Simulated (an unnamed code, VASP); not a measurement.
**Two plane-wave programs on PbI2**

INCAR

```
  PREC = Accurate
  ENCUT = 400
  EDIFF = 1E-6
  ISMEAR = 0
  SIGMA = 0.03
  LREAL = False
  LASPH = True
  NELM = 120
  ALGO = Normal
  ISIF = 2
  LWAVE = False
  LCHARG = True
  LDIPOL = True
  IDIPOL = 3
  DIPOL = 0.5 0.5 0.500
  GGA = PE
  LELF = True
  LVHAR = True
  LVACPOTAV = True
  NBANDS = 21
  GGA_COMPAT = False
  NELMDL = -8
```

KPOINTS

```
Automatic mesh
0
Gamma
  12 12 1
```

File POSCAR:

```
PbI2
1.0
    4.5509431966      0.0000000000      0.0000000000
   -2.2754715983      3.9412324194      0.0000000000
    0.0000000000      0.0000000000     19.8097400042
I Pb
2 1
Direct
    0.3333333333      0.6666666667      0.4038417464
    0.6666666667      0.3333333333      0.5961582536
    0.0000000000      0.0000000000      0.5000000000
```

Input for the unnamed code:

```yaml
crystal:
  lattice:
    - [4.5509431966, 0.0, 0.0]
    - [-2.2754715983, 3.9412324194, 0.0]
    - [0.0, 0.0, 19.8097400042]
  atoms:
    - { symbol: I, position: [0.3333333333, 0.6666666667, 0.4038417464] }
    - { symbol: Pb, position: [0.0, 0.0, 0.5] }
    - { symbol: I, position: [0.6666666667, 0.3333333333, 0.5961582536] }
basis:
  ecutwfc: 420
kpoints:
  mp_grid: { grid: [12, 12, 1] }
hamiltonian:
  xc: pbe
  pseudopotentials: { kind: paw, paw: { folder: soft_1 } }
scf:
  occupations: { method: gaussian, width: 0.03 }
  n_extra_bands: 7
  max_iter: 160
output:
  forces: true
  eigenvalues: true
  write_density: true
  write_potential: true
  elf: true
  volumetric_format: npy
efield:
  axis: 3
  dipole_correction: true
```

Alike in both runs: task single point; functional PBE; k mesh 12 × 12 × 1; occupations gaussian, width 0.03 eV; no spin polarisation.

|  | VASP | unnamed code |
| --- | --- | --- |
| version | VASP 6.6.1 | unnamed code |
| potentials or method | VASP PAW PBE potentials, release 64 (I, Pb_d) | scalar-relativistic, plane waves, PAW |
| plane-wave cutoff (eV) | 400 | 420 |
| valence electrons in the cell | 28 | 48 |

|  | VASP | unnamed code | unnamed code less VASP |
| --- | --- | --- | --- |
| gap on the k mesh at the Fermi level (eV) | 2.61 | 2.61 | +0.006 |
| least direct gap on the mesh (eV) | 2.95 | 2.95 | +0.005 |
| rms of the force components (eV/Å) | 0.036 | 0.037 | +0.0002 |

VASP's potentials hold 28 valence electrons a cell and the unnamed code's 48, so a difference there can come from the potentials and not from the codes. The unnamed code's warnings: xc potential rough in thin density.

Neither program's run includes spin-orbit coupling.

Cost of the runs:

|  | unnamed code | VASP |
| --- | --- | --- |
| wall time | 4.3 s | not given |
| run on | 4 threads | 1 core |
| processor | Intel Xeon 6975P-C (Granite Rapids) | Intel Xeon 8259CL |
| launch command | `dft run input.yaml --threads 4 --pin off --max-ram 12288MiB --backend cpu --events-out ev --progress --plain --runs-dir out` | `mpirun -np 1 vasp_std > vasp.out` |

Each run was timed once on a host shared with other jobs, which can slow it. A time includes anything else that the run computed. The unnamed code was a development build. These times show the scale of the cost.
